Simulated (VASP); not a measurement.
A run of VASP 6.6.1 is set up as follows.

File INCAR:

```
PREC     = Accurate       # precision mode
ENCUT    = 520            # plane-wave cutoff, eV
EDIFF    = 1E-6           # SCF threshold, eV
ISMEAR   = 0              # smearing method
SIGMA    = 0.15           # smearing width, eV
LREAL    = F              # projectors in reciprocal space
LASPH    = T              # aspherical terms in the spheres
NELM     = 120            # most SCF steps
ALGO     = Normal         # electronic algorithm
ISIF     = 2              # what is computed and relaxed
LWAVE    = F              # write WAVECAR
LCHARG   = F              # write CHGCAR
GGA      = PE             # functional
NBANDS   = 28             # bands
GGA_COMPAT= F
```

File KPOINTS:

```
regular mesh
0
Gamma
  6 6 6
```

Contents of POSCAR:

```
Si8N
1.0
    4.7218258405      2.7261474201      1.8874557466
   -4.7218258405      2.7261474201      1.8874557466
    0.0000000000     -5.4522948402      1.8874557466
Si N
8 1
Direct
    0.0198044603      0.7179030939      0.5216794332
    0.9801955397      0.2820969061      0.4783205668
    0.7140043589      0.7140043589      0.7140043589
    0.2820969061      0.4783205668      0.9801955397
    0.4783205668      0.9801955397      0.2820969061
    0.7179030939      0.5216794332      0.0198044603
    0.2859956411      0.2859956411      0.2859956411
    0.5216794332      0.0198044603      0.7179030939
    0.0512364272     -0.0616539002     -1.2301955397
```

Potentials or basis: VASP PAW PBE potentials, release 64 (Si, N).

Run with:

```sh
$ cat potpaw_PBE.64/Si/POTCAR potpaw_PBE.64/N/POTCAR > POTCAR
$ mpirun -np 1 vasp_std > vasp.out
```

**Question.** Predict the pressure.

**Answer.** 10.7 GPa.

**Question.** What does it give for the largest force?

**Answer.** 13.273 eV/Å.

**Question.** Predict the band gap on the k mesh.

**Answer.** Zero (an odd number of electrons rules out a gap without spin polarisation).

Forces on the atoms (eV/Å):
```
Si   8.600  7.149 -7.149
Si  -0.056 -0.170  0.119
Si  -1.282 -1.285  0.741
Si  -0.213 -0.153 -0.038
Si   0.093  0.069  0.041
Si   0.080  0.144 -0.082
Si   0.221  0.610  0.054
Si   0.691  0.295  0.315
N   -8.133 -6.657  6.000
```

Caveat: an odd number of electrons without spin polarisation forces a metal; a magnetic or distorted state may lie lower.

Timing: the PBE single point behind this (9 atoms in its input) took 15 min on one MPI rank of virtual AMD Turin. The host was shared, so the time is rough.
